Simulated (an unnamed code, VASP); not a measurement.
Two plane-wave programs on BeTe

Contents of INCAR:

```
  PREC = Accurate
  ENCUT = 600
  EDIFF = 1E-6
  ISMEAR = 0
  SIGMA = 0.02
  LREAL = F
  LASPH = T
  NELM = 200
  ALGO = Normal
  ISIF = 2
  LWAVE = F
  LCHARG = F
  MAGMOM = 0 0 0 0 0 0 0 0 0 0 0 0
  LORBIT = 11
  LSORBIT = T
  GGA_COMPAT = F
  LORBMOM = T
  GGA = PE
  NBANDS = 30
```

Contents of KPOINTS:

```
Automatic mesh
0
Gamma
  6 4 6
```

The input POSCAR:

```
BeTe
1.0
    4.0054947847      0.0000000000      0.0000000000
    0.0000000000      5.6646250482      0.0000000000
    0.0000000000      0.0000000000      4.0054947847
Be Te
2 2
Direct
    0.0000000000      0.0000000000      0.0000000000
    0.5000000000      0.5000000000      0.5000000000
    0.5000000000      0.2500000000      0.0000000000
    0.0000000000      0.7500000000      0.5000000000
```

Input for the unnamed code:

```yaml
crystal:
  lattice:
    - [4.0054947882, 0.0, 0.0]
    - [0.0, 5.6646250533, 0.0]
    - [0.0, 0.0, 4.0054947882]
  atoms:
    - { symbol: Be, position: [0.0, 0.0, 0.0] }
    - { symbol: Te, position: [0.5, 0.25, 0.0] }
    - { symbol: Be, position: [0.5, 0.5, 0.5] }
    - { symbol: Te, position: [0.0, 0.75, 0.5] }
basis:
  ecutwfc: 420
kpoints:
  mp_grid: { grid: [6, 4, 6] }
  band_path:
    path:
      - [[0.0, 0.0, 0.0], [0.0, 1.0, 0.0], [0.0, 1.0, 0.25]]
      - [[0.375, 0.75, 0.375], [0.0, 0.0, 0.0], [0.0, 0.5, 0.5], [0.25, 1.0, 0.25], [0.0, 1.0, 0.0]]
    npoints: 10
hamiltonian:
  xc: pbe
  pseudopotentials: { kind: paw_fr, paw: { folder: soft_1 } }
scf:
  occupations: { method: gaussian, width: 0.02 }
  n_extra_bands: 16
output:
  forces: true
  stress: true
  eigenvalues: true
magnetization:
  noncollinear: true
  spin_orbit: true
```

Alike in both runs: task single point; functional PBE; k mesh 6 × 4 × 6; occupations gaussian, width 0.02 eV; non-collinear spin, spin-orbit coupling.

```csv
,VASP,unnamed code
version,VASP 6.6.1,unnamed code
potentials or method,"VASP PAW PBE potentials, release 64 (Be, Te)","plane waves, PAW"
plane-wave cutoff (eV),600,420
valence electrons in the cell,16,36
```

```csv
,VASP,unnamed code,unnamed code less VASP
pressure (GPa),0.2,0.0,-0.16
```

With one functional, cell and mesh, what is left measures potentials, basis and numerics. VASP's potentials hold 16 valence electrons a cell and the unnamed code's 36, so a difference there can come from the potentials and not from the codes.

How long it took:

|  | unnamed code | VASP |
| --- | --- | --- |
| wall time | 34 s | not given |
| run on | 4 threads | 1 core |
| processor | Arm Neoverse V1 | Intel Xeon Platinum 8559C (Emerald Rapids) |
| launch command | `dft run input.yaml --threads 4 --pin off --max-ram 12288MiB --backend cpu --events-out ev --progress --plain --runs-dir out` | `mpirun -np 1 vasp_ncl > vasp.out` |

Each time is that of a single run on a host shared with other jobs, which can slow it. A run may also have computed things that aren't shown. The unnamed code was a development build. These times show the scale of the cost.
